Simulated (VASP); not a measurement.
Here is a VASP 6.6.1 calculation.

File INCAR:

```
PREC     = Accurate       # precision mode
ENCUT    = 520            # plane-wave cutoff, eV
EDIFF    = 1E-6           # SCF threshold, eV
ISMEAR   = 0              # smearing method
SIGMA    = 0.1            # smearing width, eV
LREAL    = F              # projectors in reciprocal space
LASPH    = T              # aspherical terms in the spheres
NELM     = 200            # most SCF steps
ALGO     = Normal         # electronic algorithm
ISIF     = 2              # what is computed and relaxed
LWAVE    = F              # write WAVECAR
LCHARG   = T              # write CHGCAR
ISPIN    = 2              # spin polarisation
MAGMOM   = 0 0 0 0 0 0 0 0 0 0 0 0 1 0 # initial moments
LORBIT   = 11             # projections on sites
LDIPOL   = T            
IDIPOL   = 3            
DIPOL    = 0.5 0.5 0.289
GGA      = PE             # functional
LELF     = T              # ELF
LVHAR    = T            
LVACPOTAV= T            
NBANDS   = 38             # bands
GGA_COMPAT= F            
NELMDL   = -8
```

KPOINTS

```
Automatic mesh
0
Gamma
  5 5 1
```

The input POSCAR:

```
Al12HO
1.0
    5.7135165837      0.0000000000      0.0000000000
    0.0000000000      5.7135165837      0.0000000000
    0.0000000000      0.0000000000     22.1746954375
Al O H
12 1 1
Direct
    0.2500000000      0.2500000000      0.1803857921
    0.2500000000      0.7500000000      0.1803857921
    0.7500000000      0.2500000000      0.1803857921
    0.7500000000      0.7500000000      0.1803857921
    0.0000000000      0.0000000000      0.2744050924
    0.0000000000      0.5000000000      0.2744050924
    0.5000000000      0.0000000000      0.2744050924
    0.5000000000      0.5000000000      0.2744050924
    0.2500000000      0.2500000000      0.3686497278
    0.2500000000      0.7500000000      0.3686497278
    0.7500000000      0.2500000000      0.3686497278
    0.7500000000      0.7500000000      0.3686497278
    0.0000000000      0.0000000000      0.3618852606
   -0.0320315342      0.1195433131      0.3937732648
```

Potentials or basis: VASP PAW PBE potentials, release 64 (Al, O, H).

Command:

```bash
$ cat potpaw_PBE.64/Al/POTCAR potpaw_PBE.64/O/POTCAR potpaw_PBE.64/H/POTCAR > POTCAR
$ mpirun -np 1 vasp_std > vasp.out
```

Q: Predict the net moment.

A: 0.00 μB per cell.

Q: What does it give for the largest force?

A: 5.391 eV/Å.

Forces on the atoms (eV/Å):
```
Al   0.053  0.035  0.104
Al   0.045 -0.065  0.021
Al  -0.051  0.033  0.092
Al  -0.051 -0.061  0.082
Al  -0.002  0.050 -1.681
Al   0.006  0.090  0.126
Al   0.004 -0.056  0.136
Al   0.026  0.010 -0.208
Al   2.185  1.989 -0.144
Al   1.317 -1.259 -0.028
Al  -4.137  3.315 -0.978
Al  -1.356 -1.350 -0.095
O    0.966 -4.001 -1.754
H    0.994  1.271  4.326
```

Run time: a run of the PBE single point behind this (14 atoms in its input) needed 21 min (wall time) on one MPI rank of Intel Xeon 6975P-C (Granite Rapids). The host was shared with other jobs.
